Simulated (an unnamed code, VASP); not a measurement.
**Pd: VASP beside the unnamed code**

The input INCAR:

```
SYSTEM = Pd
ALGO     = Normal         ! electronic algorithm
EDIFF    = 1E-6           ! SCF threshold, eV
ENCUT    = 520            ! plane-wave cutoff, eV
ISIF     = 2              ! what is computed and relaxed
ISMEAR   = -1             ! smearing method
ISPIN    = 2              ! spin polarisation
LASPH    = .TRUE.         ! aspherical terms in the spheres
LCHARG   = .FALSE.        ! write CHGCAR
LMAXMIX  = 4              ! l up to which the mixer works
LORBIT   = 11             ! projections on sites
LREAL    = .FALSE.        ! projectors in reciprocal space
LWAVE    = .FALSE.        ! write WAVECAR
MAGMOM   = 0.5            ! initial moments
NBANDS   = 15             ! bands
NELM     = 150            ! most SCF steps
PREC     = Accurate       ! precision mode
SIGMA    = 0.03           ! smearing width, eV
```

File KPOINTS:

```
k-points
0
G
  14 14 14
  0 0 0
```

Contents of POSCAR:

```
Pd
1.0
    0.0000000000      1.9202771092      1.9202771092
    1.9202771092      0.0000000000      1.9202771092
    1.9202771092      1.9202771092      0.0000000000
Pd
1
Direct
    0.0000000000      0.0000000000      0.0000000000
```

Input for the unnamed code:

```yaml
crystal:
  lattice:
    - [0.0, 1.9202771092, 1.9202771092]
    - [1.9202771092, 0.0, 1.9202771092]
    - [1.9202771092, 1.9202771092, 0.0]
  atoms:
    - { symbol: Pd, position: [0.0, 0.0, 0.0], spin: 0.5 }
hamiltonian:
  xc: lda
  pseudopotentials:
    kind: paw
    paw:
      Pd: "pseudopotentials/Pd.paw"
basis:
  ecutwfc: 420
  fft_grid_basis: typed
kpoints:
  mp_grid: { grid: [14, 14, 14], shift: [0, 0, 0] }
magnetization:
  spin_polarized: true
scf:
  occupations: { method: fermi_dirac, width: 0.03 }
  lower_state_search: "off"
output:
  stress: true
  write_density: true
  write_potential: true
  elf: true
  volumetric_format: npy
```

Alike in both runs: task single point; functional LDA; k mesh 14 × 14 × 14; occupations fermi-dirac, width 0.03 eV; collinear spin.

```csv
,VASP,unnamed code
version,VASP 6.6.1,unnamed code
potentials or method,"VASP PAW LDA potentials, release 64 (Pd), cutoff 520 eV","plane waves (420 eV) with PAW, scalar-relativistic"
valence electrons in the cell,10,18
```

The unnamed code gave:

| Property | Result |
| --- | --- |
| pressure (GPa) | 0.1 |
| net moment per atom (μB) | 0.28 |
| size of the moment on the site where the two differ most (μB) | 0.28 |

Estimate VASP's values.

pressure (GPa): 0.3; net moment per atom (μB): 0.24; size of the moment on the site where the two differ most (μB): 0.23.

LDA's correlation is that of Perdew and Zunger in VASP and of Perdew and Wang (1992) in the unnamed code. Site moments also hang on the region over which each program counts them. VASP's potentials hold 10 valence electrons a cell and the unnamed code's 18, so a difference there can come from the potentials and not from the codes.

Time and hardware:

- unnamed code: 4 s of wall time on 2 threads of an Arm Neoverse V1, started by `dft run input.yaml --threads 2 --pin off --max-ram 5120MiB --backend cpu --events-out ev --progress --plain --runs-dir out`.

Each run was timed once on a host shared with other jobs, which can slow it. A run may also have computed things that aren't shown. The unnamed code was a development build.
